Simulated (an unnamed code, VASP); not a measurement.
# ZnS in VASP and in the unnamed code

```
CELL_PARAMETERS angstrom
1.91500 1.10563 15.62666
-1.91500 1.10563 15.62666
0.00000 -2.21125 15.62666
ATOMIC_POSITIONS crystal
Zn 0.00000 0.00000 0.00000
Zn 0.73334 0.73334 0.73334
Zn 0.46666 0.46666 0.46666
Zn 0.86667 0.86667 0.86667
Zn 0.60000 0.60000 0.60000
S 0.05000 0.05000 0.05000
S 0.78334 0.78334 0.78334
S 0.51666 0.51666 0.51666
S 0.91667 0.91667 0.91667
S 0.65000 0.65000 0.65000
```

Alike in both runs: task single point; functional PBEsol; k mesh 5 × 5 × 5; no spin polarisation.

|  | VASP | unnamed code |
| --- | --- | --- |
| version | VASP 6.6.1 | unnamed code |
| potentials or method | VASP PAW PBE potentials, release 64 (Zn, S), cutoff 520 eV | plane waves, PAW |
| occupations | gaussian, width 0.01 eV | fixed |
| valence electrons in the cell | 90 | 90 |

VASP gave:

| Item | Value |
| --- | --- |
| gap on the k mesh at the Fermi level (eV) | 2.01 |
| pressure (GPa) | -2.1 |
| traceless stress, the component that is largest in VASP (GPa) | 0.22 |

Q: Which values does the unnamed code return?

A: gap on the k mesh at the Fermi level (eV): 2.01; pressure (GPa): -2.3; traceless stress, the component that is largest in VASP (GPa): 0.21.

VASP's potentials were made for PBE, not for PBEsol.
